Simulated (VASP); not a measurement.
# Hf7AuO16 (a cell with a defect) in VASP: notebook

The runs below take Hf7AuO16 (a cell with a defect) through electric field gradients, with PBE, r2SCAN.

All numbers are computed with VASP 6.6.1; they aren't measurements. Logs are shortened: lines on timing, memory, paths and dates and some standing lists are left out, and cuts for length are marked.

### 1 The cell of the first run

The cell holds a defect, 24 atoms: a = 7.234 Å, b = 7.234 Å, c = 7.234 Å, α = 60.00°, β = 60.00°, γ = 60.00°.

### 2 Electric field gradients, PBE

Contents of INCAR:

```
SYSTEM = Hf7AuO16
PREC     = Accurate       ! precision mode
ENCUT    = 520            ! plane-wave cutoff, eV
EDIFF    = 1E-8           ! SCF threshold, eV
ISMEAR   = -1             ! smearing method
SIGMA    = 0.01           ! smearing width, eV
LREAL    = Auto         
LASPH    = .TRUE.         ! aspherical terms in the spheres
NELM     = 60             ! most SCF steps
ALGO     = Normal         ! electronic algorithm
ISIF     = 2              ! what is computed and relaxed
LWAVE    = .FALSE.        ! write WAVECAR
LCHARG   = .FALSE.        ! write CHGCAR
GGA      = PE             ! functional
LEFG     = .TRUE.       
NELECT   = 178.0        
NBANDS   = 106            ! bands
```

Contents of KPOINTS:

```
regular mesh
0
G
  3 3 3
  0 0 0
```

Contents of POSCAR:

```
Hf7AuO16
1.0
    0.0000000000      5.1150000000      5.1150000000
    5.1150000000      0.0000000000      5.1150000000
    5.1150000000      5.1150000000      0.0000000000
Au Hf O
1 7 16
Direct
    0.0000000000      0.0000000000      0.0000000000
    0.0000000000      0.0000000000      0.5000000000
    0.0000000000      0.5000000000      0.0000000000
    0.0000000000      0.5000000000      0.5000000000
    0.5000000000      0.0000000000      0.0000000000
    0.5000000000      0.0000000000      0.5000000000
    0.5000000000      0.5000000000      0.0000000000
    0.5000000000      0.5000000000      0.5000000000
    0.1250000000      0.1250000000      0.1250000000
    0.1250000000      0.1250000000      0.6250000000
    0.1250000000      0.6250000000      0.1250000000
    0.1250000000      0.6250000000      0.6250000000
    0.6250000000      0.1250000000      0.1250000000
    0.6250000000      0.1250000000      0.6250000000
    0.6250000000      0.6250000000      0.1250000000
    0.6250000000      0.6250000000      0.6250000000
    0.3750000000      0.3750000000      0.3750000000
    0.3750000000      0.3750000000      0.8750000000
    0.3750000000      0.8750000000      0.3750000000
    0.3750000000      0.8750000000      0.8750000000
    0.8750000000      0.3750000000      0.3750000000
    0.8750000000      0.3750000000      0.8750000000
    0.8750000000      0.8750000000      0.3750000000
    0.8750000000      0.8750000000      0.8750000000
```

Potentials or basis: VASP PAW PBE potentials, release 64 (Au, Hf_pv, O).

Started as:

```sh
> cat potpaw_PBE.64/Au/POTCAR potpaw_PBE.64/Hf_pv/POTCAR potpaw_PBE.64/O/POTCAR > POTCAR
> mpirun -np 1 vasp_std > vasp.out
```

OUTCAR:

```text
SYSTEM = Hf7AuO16
   PREC = Accurate
   ENCUT = 520
   EDIFF = 1E-8
   ISMEAR = -1
   LREAL = Auto
   LASPH = .TRUE.
   NELM = 60
   ISIF = 2
   GGA = PE
   NELECT = 178.0

 ion  position               nearest neighbor table
   1  0.000  0.000  0.000-   9 2.21  10 2.21  11 2.21  13 2.21  20 2.21  22 2.21  23 2.21  24 2.21
                             5 3.62   2 3.62   3 3.62   2 3.62   4 3.62   6 3.62   3 3.62   4 3.62
   2  0.000  0.000  0.500-   9 2.21  10 2.21  12 2.21  14 2.21  19 2.21  21 2.21  23 2.21  24 2.21
                             6 3.62   1 3.62   4 3.62   1 3.62   3 3.62   5 3.62   3 3.62   4 3.62
   3  0.000  0.500  0.000-   9 2.21  11 2.21  12 2.21  15 2.21  18 2.21  21 2.21  22 2.21  24 2.21
                             7 3.62   1 3.62   4 3.62   2 3.62   4 3.62   8 3.62   1 3.62   2 3.62
   4  0.000  0.500  0.500-  10 2.21  11 2.21  12 2.21  16 2.21  17 2.21  21 2.21  22 2.21  23 2.21
                             8 3.62   2 3.62   3 3.62   1 3.62   3 3.62   7 3.62   1 3.62   2 3.62
   5  0.500  0.000  0.000-   9 2.21  13 2.21  14 2.21  15 2.21  18 2.21  19 2.21  20 2.21  24 2.21
                             7 3.62   1 3.62   6 3.62   2 3.62   6 3.62   8 3.62   3 3.62   7 3.62
   6  0.500  0.000  0.500-  10 2.21  13 2.21  14 2.21  16 2.21  17 2.21  19 2.21  20 2.21  23 2.21
                             8 3.62   2 3.62   5 3.62   1 3.62   5 3.62   7 3.62   4 3.62   7 3.62
   7  0.500  0.500  0.000-  11 2.21  13 2.21  15 2.21  16 2.21  17 2.21  18 2.21  20 2.21  22 2.21
                             8 3.62   3 3.62   5 3.62   4 3.62   6 3.62   8 3.62   1 3.62   5 3.62
   8  0.500  0.500  0.500-  12 2.21  14 2.21  15 2.21  16 2.21  17 2.21  18 2.21  19 2.21  21 2.21
                             7 3.62   4 3.62   6 3.62   3 3.62   5 3.62   7 3.62   2 3.62   5 3.62
   9  0.125  0.125  0.125-   1 2.21   2 2.21   3 2.21   5 2.21
  10  0.125  0.125  0.625-   1 2.21   2 2.21   4 2.21   6 2.21
  11  0.125  0.625  0.125-   1 2.21   3 2.21   4 2.21   7 2.21
  12  0.125  0.625  0.625-   2 2.21   3 2.21   4 2.21   8 2.21
  13  0.625  0.125  0.125-   1 2.21   5 2.21   6 2.21   7 2.21
  14  0.625  0.125  0.625-   2 2.21   5 2.21   6 2.21   8 2.21
[... 8 lines left out ...]
  23  0.875  0.875  0.375-   1 2.21   2 2.21   4 2.21   6 2.21
  24  0.875  0.875  0.875-   1 2.21   2 2.21   3 2.21   5 2.21

  LATTYP: Found a face centered cubic cell.
 ALAT       =    10.2300000000

  Lattice vectors:

 A1 = (   0.0000000000,   5.1150000000,   5.1150000000)
 A2 = (   5.1150000000,   0.0000000000,   5.1150000000)
 A3 = (   5.1150000000,   5.1150000000,   0.0000000000)

Analysis of symmetry for initial positions (statically):
=====================================================================
 Subroutine PRICEL returns:
 Original cell was already a primitive cell.

[... 622 lines left out ...]
  Total        6.9475463      6.9475463      6.9475463     -0.0000000      0.0000000     -0.0000000
  in kB       41.5886787     41.5886787     41.5886787     -0.0000000      0.0000000     -0.0000000
  external PRESSURE =      41.5886787 kB  Pullay stress =       0.0000000 kB

 VOLUME and BASIS-vectors are now :
 -----------------------------------------------------------------------------
  energy-cutoff  :      520.00
  volume of cell :      267.65
      direct lattice vectors                 reciprocal lattice vectors
     0.000000000  5.115000000  5.115000000    -0.097751711  0.097751711  0.097751711
     5.115000000  0.000000000  5.115000000     0.097751711 -0.097751711  0.097751711
     5.115000000  5.115000000  0.000000000     0.097751711  0.097751711 -0.097751711

 POSITION                                       TOTAL-FORCE (eV/Angst)
 -----------------------------------------------------------------------------------
      0.00000      0.00000      0.00000        -0.000000     -0.000000      0.000000
      2.55750      2.55750      0.00000        -0.000000     -0.000000      0.000000
      2.55750      0.00000      2.55750        -0.000000     -0.000000      0.000000
      5.11500      2.55750      2.55750        -0.000000     -0.000000     -0.000000
      0.00000      2.55750      2.55750        -0.000000     -0.000000     -0.000000
      2.55750      5.11500      2.55750        -0.000000     -0.000000      0.000000
[... 16 lines left out ...]
      6.39375      6.39375      8.95125         1.069248      1.069248     -1.069248
      8.95125      8.95125      8.95125        -1.069248     -1.069248     -1.069248
 -----------------------------------------------------------------------------------
    total drift:                                0.000000      0.000000      0.000000

  FREE ENERGIE OF THE ION-ELECTRON SYSTEM (eV)
  ---------------------------------------------------
  free  energy   TOTEN  =      -216.2650846912 eV

  energy  without entropy=     -216.2487819143  energy(sigma->0) =     -216.25693330

 Electric field gradients (V/A^2)
---------------------------------------------------------------------
 ion       V_xx      V_yy      V_zz      V_xy      V_xz      V_yz
---------------------------------------------------------------------
   1      -0.000    -0.000    -0.000     0.000     0.000     0.000
   2      -1.717    -1.717     3.435   -33.477    -0.000    -0.000
   3      -1.717     3.435    -1.717    -0.000   -33.477    -0.000
   4       3.434    -1.717    -1.717    -0.000    -0.000    33.476
   5       3.435    -1.717    -1.717    -0.000    -0.000   -33.477
   6      -1.717     3.434    -1.717    -0.000    33.476    -0.000
[... 16 lines left out ...]
  23      -0.000    -0.000     0.000    20.199   -20.195   -20.195
  24       0.000     0.000     0.000    20.199    20.199    20.199
---------------------------------------------------------------------

 Electric field gradients after diagonalization (V/A^2)
 (convention: |V_zz| > |V_xx| > |V_yy|)
----------------------------------------------------------------------
 ion       V_xx      V_yy      V_zz     asymmetry (V_yy - V_xx)/ V_zz
----------------------------------------------------------------------
   1      -0.000    -0.000     0.000       0.000
   2      31.760     3.435   -35.194       0.805
   3      31.760     3.435   -35.194       0.805
   4      31.759     3.434   -35.193       0.805
   5      31.760     3.435   -35.194       0.805
   6      31.759     3.434   -35.193       0.805
[... 16 lines left out ...]
  23     -20.199   -20.193    40.392       0.000
  24     -20.199   -20.199    40.398       0.000
----------------------------------------------------------------------

           NMR quadrupolar parameters

 Cq : quadrupolar parameter    Cq=e*Q*V_zz/h
 eta: asymmetry parameters     (V_yy - V_xx)/ V_zz
 Q  : nuclear electric quadrupole moment in mb (millibarn)
----------------------------------------------------------------------
 ion       Cq(MHz)       eta       Q (mb)
----------------------------------------------------------------------
   1       0.000       0.000       1.000
   2      -0.085       0.805       1.000
   3      -0.085       0.805       1.000
   4      -0.085       0.805       1.000
   5      -0.085       0.805       1.000
   6      -0.085       0.805       1.000
[... 16 lines left out ...]
  23       0.098       0.000       1.000
  24       0.098       0.000       1.000
----------------------------------------------------------------------
```

It took 5.7 min on 1 thread of Intel Xeon Platinum 8259CL at 2.50GHz (Skylake/Cascade Lake), shared host; peak memory 0.43 GiB.

What came out:

```yaml
Free_energy: -216.2651 eV
Largest_force: 1.852 eV/Å
Largest_electric_field_gradient_by_atom: Au -0.0; Hf -35.2, -0.0 (each value once); O +40.4, +3.2 (each value once) V/Å²
```

Forces in eV/Å, atoms in the order of the input:
```
Au   0.000  0.000  0.000
Hf   0.000  0.000  0.000
Hf   0.000  0.000  0.000
Hf   0.000  0.000  0.000
Hf   0.000  0.000  0.000
Hf   0.000  0.000  0.000
Hf   0.000  0.000  0.000
Hf   0.000  0.000  0.000
O    1.069  1.069  1.069
O   -1.069 -1.069  1.069
O   -1.069  1.069 -1.069
O   -0.154  0.154  0.154
O    1.069 -1.069 -1.069
O    0.154 -0.154  0.154
O    0.154  0.154 -0.154
O   -0.154 -0.154 -0.154
O    0.154  0.154  0.154
O   -0.154 -0.154  0.154
O   -0.154  0.154 -0.154
O   -1.069  1.069  1.069
O    0.154 -0.154 -0.154
O    1.069 -1.069  1.069
O    1.069  1.069 -1.069
O   -1.069 -1.069 -1.069
```

Electric field gradients, principal values (V/Å²):
```tsv
atom	least	middle	greatest (by size)
1 Au	0.000	0.000	0.000
2 Hf	3.435	31.760	-35.194
3 Hf	3.435	31.760	-35.194
4 Hf	3.434	31.759	-35.193
5 Hf	3.435	31.760	-35.194
6 Hf	3.434	31.759	-35.193
7 Hf	3.434	31.759	-35.193
8 Hf	0.000	0.000	-0.001
9 O	-20.199	-20.199	40.398
10 O	-20.193	-20.199	40.392
11 O	-20.193	-20.199	40.392
12 O	-1.608	-1.614	3.221
13 O	-20.193	-20.199	40.392
14 O	-1.608	-1.614	3.221
15 O	-1.608	-1.614	3.221
16 O	-1.614	-1.614	3.227
17 O	-1.614	-1.614	3.227
18 O	-1.608	-1.614	3.221
19 O	-1.608	-1.614	3.221
20 O	-20.193	-20.199	40.392
21 O	-1.608	-1.614	3.221
22 O	-20.193	-20.199	40.392
23 O	-20.193	-20.199	40.392
24 O	-20.199	-20.199	40.398
```

Caveat: the cell carries a net charge on a neutralising background, which shifts energy and pressure; the cell is charged against a uniform background, so pressure and absolute levels hang on convention; without QUAD_EFG the Cq values of the log hold for a quadrupole moment of 1 mb, not for the nuclei.

(Part 1 of 3 ends here.)
